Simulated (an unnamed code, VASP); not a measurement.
# SrTi2O4 in VASP and in the unnamed code

The input INCAR:

```
SYSTEM = SrTi2O4
ALGO = Normal
EDIFF = 1E-6
EDIFFG = -0.08
ENCUT = 600
GGA = PE
IBRION = 2
ISIF = 3
ISMEAR = 0
ISPIN = 2
LASPH = .TRUE.
LCHARG = .FALSE.
LMAXMIX = 4
LORBIT = 11
LREAL = .FALSE.
LWAVE = .FALSE.
MAGMOM = 0 1 1 0 0 0 0
NELM = 150
NSW = 36
PREC = Accurate
SIGMA = 0.15
```

Contents of KPOINTS:

```
k-points
0
G
  5 5 1
  0 0 0
```

The input POSCAR:

```
SrTi2O4
1.0
    3.0000000000      0.0000000000      0.0000000000
   -1.5000000000      2.5980762100      0.0000000000
    0.0000000000      0.0000000000     11.6000000000
Sr Ti O
1 2 4
Direct
    0.0000000000      0.0000000000      0.0000000000
    0.0000000000      0.0000000000      0.7550000000
    0.0000000000      0.0000000000      0.2450000000
    0.3333333300      0.6666666700      0.6650000000
    0.6666666700      0.3333333300      0.8450000000
    0.3333333300      0.6666666700      0.1550000000
    0.6666666700      0.3333333300      0.3350000000
```

Input for the unnamed code:

```yaml
crystal:
  lattice:
    - [3.0, 0.0, 0.0]
    - [-1.5, 2.59807621, 0.0]
    - [0.0, 0.0, 11.6]
  atoms:
    - { symbol: Sr, position: [0.0, 0.0, 0.0] }
    - { symbol: Ti, position: [0.0, 0.0, 0.755], spin: 1.0 }
    - { symbol: Ti, position: [0.0, 0.0, 0.245], spin: 1.0 }
    - { symbol: O, position: [0.33333333, 0.66666667, 0.665] }
    - { symbol: O, position: [0.66666667, 0.33333333, 0.845] }
    - { symbol: O, position: [0.33333333, 0.66666667, 0.155] }
    - { symbol: O, position: [0.66666667, 0.33333333, 0.335] }
basis:
  ecutwfc: 420
kpoints:
  mp_grid: { grid: [5, 5, 1] }
hamiltonian:
  xc: pbe
scf:
  occupations: { method: gaussian, width: 0.15 }
  lower_state_search: "off"
output:
  forces: true
  stress: true
  eigenvalues: true
  populations: true
magnetization:
  spin_polarized: true
relax:
  adjacent_minimum: "off"
  f_tol: 0.08
  max_steps: 16
  cell: { stress_tol: 0.8 }
```

Alike in both runs: task relaxation of cell and atoms; functional PBE; k mesh 5 × 5 × 1; occupations gaussian, width 0.15 eV; collinear spin.

|  | VASP | unnamed code |
| --- | --- | --- |
| version | VASP 6.6.1 | unnamed code |
| potentials or method | VASP PAW PBE potentials, release 64 (Sr_sv, Ti_sv, O) | scalar-relativistic, plane waves, PAW |
| plane-wave cutoff (eV) | 600 | 420 |
| valence electrons in the cell | 58 | 58 |

```tsv
	VASP	unnamed code	unnamed code less VASP
gap on the k mesh at the Fermi level, each at its own relaxed structure (eV)	none	none	-
net moment per atom (μB)	0.21	0.21	0.000
size of the moment on the site where the two differ most (μB)	0.64	0.49	-0.152
relaxed volume (Å³/atom)	14.37	13.83	-0.549
relaxed length of the cell vector where the two differ most in proportion (Å)	11.831	11.466	-0.3653
```

Site moments also hang on the region over which each program counts them. A gap of «none» marks a metal or a gap that the smearing closes.

The k mesh is coarse, so the values compare programs but aren't converged.

Cost of the runs:

- unnamed code: 18 s of wall time on 1 thread of an Intel Xeon 6975P-C (Granite Rapids), started by `dft run input.yaml --threads 1 --pin off --max-ram 2560MiB --backend cpu --events-out ev --progress --plain --runs-dir out`.

Each run was timed once on a host shared with other jobs, which can slow it. The unnamed code's time covers its whole relaxation, of 8 steps. The unnamed code was a development build.
